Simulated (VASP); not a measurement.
Runs of VASP 6.6.1 on TePt. Symmetry: F-43m, No. 216, cubic system. The conventional cell has a = 6.490 Å, b = 6.490 Å, c = 6.490 Å, α = 90.00°, β = 90.00°, γ = 90.00°. Within 3.7 Å of Pt (site symmetry -43m) lie 4 Te at 2.81 Å. Within 3.7 Å of Te (site symmetry -43m) lie 4 Pt at 2.81 Å. 

```tsv
level	spin	U	k mesh	cutoff (eV)	smearing	gap on the mesh (eV)	pressure (GPa)
r2SCAN+U	off	Pt d U = 4.0 eV	7 × 7 × 7	550	fermi-dirac 0.05 eV	none	-13.1
PBEsol+U	off	Pt d U = 6.0 eV	5 × 5 × 5	500	gaussian 0.05 eV	none	-14.0
r2SCAN+U	off	Pt d U = 5.0 eV	7 × 7 × 7	550	fermi-dirac 0.05 eV	none	(b)
PBEsol+U	collinear	Pt d U = 7.0 eV	5 × 5 × 5	500	gaussian 0.05 eV	none	-14.3
r2SCAN+U	off	Pt d U = 1.0 eV	7 × 7 × 7	550	fermi-dirac 0.05 eV	none	(a)
PBE	off	-	7 × 7 × 7	500	fermi-dirac 0.05 eV	none	-10.6
```

Alike in all rows: task single point; potentials or basis VASP PAW PBE potentials, release 64 (Pt, Te); cell as given.

Problem. Fill in the values left out.

Solution. (a) -12.6; (b) -13.3.

Caveats: the cell stands under tension; spin-orbit coupling is left out, which moves the levels of the heavy elements; the PAW data sets were made with another functional, which shifts forces and pressure a little (at least some runs); the U is typed as a test and isn't derived for this compound (at least some runs); U without spin polarisation on a metal has little footing (at least some runs).

A k mesh can miss the band edges, and the runs leave out spin-orbit coupling on Pt, Te.

A gap of «none» marks levels without a gap at the run's occupations.

Wall times with 2 atoms in the input: PBEsol+U single point (2 runs), 12 to 33 s each; PBE single point, 39 s; r2SCAN+U single point (3 runs), 43 to 67 s each. They ran on one MPI rank of Intel Xeon (Emerald Rapids) or Intel Xeon 8481C. Launch command: `mpirun -np 1 vasp_std > vasp.out`. This isn't a like-for-like benchmark. The hosts were shared with other jobs, which can slow a run.
